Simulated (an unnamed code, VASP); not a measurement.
## Two plane-wave programs on C

INCAR

```
  ALGO = Normal
  EDIFF = 1E-6
  ENCUT = 520
  GGA = PE
  ISIF = 2
  ISMEAR = 0
  LASPH = True
  LCHARG = False
  LREAL = False
  LWAVE = False
  NBANDS = 31
  NELM = 60
  PREC = Accurate
  SIGMA = 0.05
```

KPOINTS

```
k-points
0
Gamma
  12 12 12
```

File POSCAR:

```
C
1.0
    1.2597845300      0.6764233519     10.3670139469
   -1.2597845300      0.6764233519     10.3670139469
    0.0000000000     -1.3528467038     10.3670139469
C
10
Direct
    0.0248257000      0.0248257000      0.0248257000
    0.9751743000      0.9751743000      0.9751743000
    0.1086810650      0.1086810650      0.1086810650
    0.8913189350      0.8913189350      0.8913189350
    0.1583663742      0.1583663742      0.1583663742
    0.8416336258      0.8416336258      0.8416336258
    0.3748589682      0.3748589682      0.3748589682
    0.6251410318      0.6251410318      0.6251410318
    0.4253192967      0.4253192967      0.4253192967
    0.5746807033      0.5746807033      0.5746807033
```

Input for the unnamed code:

```yaml
crystal:
  lattice:
    - [1.25978453, 0.6764233519, 10.3670139469]
    - [-1.25978453, 0.6764233519, 10.3670139469]
    - [0.0, -1.3528467038, 10.3670139469]
  atoms:
    - { symbol: C, position: [0.0248257, 0.0248257, 0.0248257] }
    - { symbol: C, position: [0.9751743, 0.9751743, 0.9751743] }
    - { symbol: C, position: [0.108681065, 0.108681065, 0.108681065] }
    - { symbol: C, position: [0.891318935, 0.891318935, 0.891318935] }
    - { symbol: C, position: [0.1583663742, 0.1583663742, 0.1583663742] }
    - { symbol: C, position: [0.8416336258, 0.8416336258, 0.8416336258] }
    - { symbol: C, position: [0.3748589682, 0.3748589682, 0.3748589682] }
    - { symbol: C, position: [0.6251410318, 0.6251410318, 0.6251410318] }
    - { symbol: C, position: [0.4253192967, 0.4253192967, 0.4253192967] }
    - { symbol: C, position: [0.5746807033, 0.5746807033, 0.5746807033] }
basis:
  ecutwfc: 520.0
kpoints:
  mp_grid: { grid: [12, 12, 12] }
hamiltonian:
  xc: pbe
  pseudopotentials: { kind: paw, paw: { folder: soft_1 } }
scf:
  occupations: { method: gaussian, width: 0.05 }
output:
  forces: true
  stress: true
  eigenvalues: true
```

Change from the starting cell: normal strain along x +0.0000, normal strain along y -0.0700.

Alike in both runs: task single point; functional PBE; k mesh 12 × 12 × 12; occupations gaussian, width 0.05 eV; no spin polarisation.

```csv
,VASP,unnamed code
version,VASP 6.6.1,unnamed code
potentials or method,"VASP PAW PBE potentials, release 64 (C)","scalar-relativistic, plane waves, PAW"
plane-wave cutoff (eV),520,520
valence electrons in the cell,40,40
```

|  | VASP | unnamed code | unnamed code less VASP |
| --- | --- | --- | --- |
| gap on the k mesh at the Fermi level (eV) | 3.52 | 3.53 | +0.013 |
| least direct gap on the mesh (eV) | 4.49 | 4.49 | +0.004 |
| pressure (GPa) | 39.4 | 38.5 | -0.91 |
| traceless stress, the component that is largest in VASP (GPa) | 64.14 | 63.84 | -0.301 |
| rms of the force components (eV/Å) | 0.433 | 0.420 | -0.0127 |

Atom by atom the forces differ by 0.013 eV/Å (rms over components). Both programs put the cell under a high pressure, so it lies far from rest at this level. With one functional, cell and mesh, what is left measures potentials, basis and numerics.

Cost of the runs:

- unnamed code: 54 s of wall time on 2 threads of an Arm Neoverse N1, started by `dft run input.yaml --threads 2 --pin off --max-ram 4096MiB --backend cpu --events-out ev --progress --plain --runs-dir out`.

Each run was timed once on a host shared with other jobs, which can slow it. A run may also have computed things that aren't shown. The unnamed code was a development build. These times show the scale of the cost.
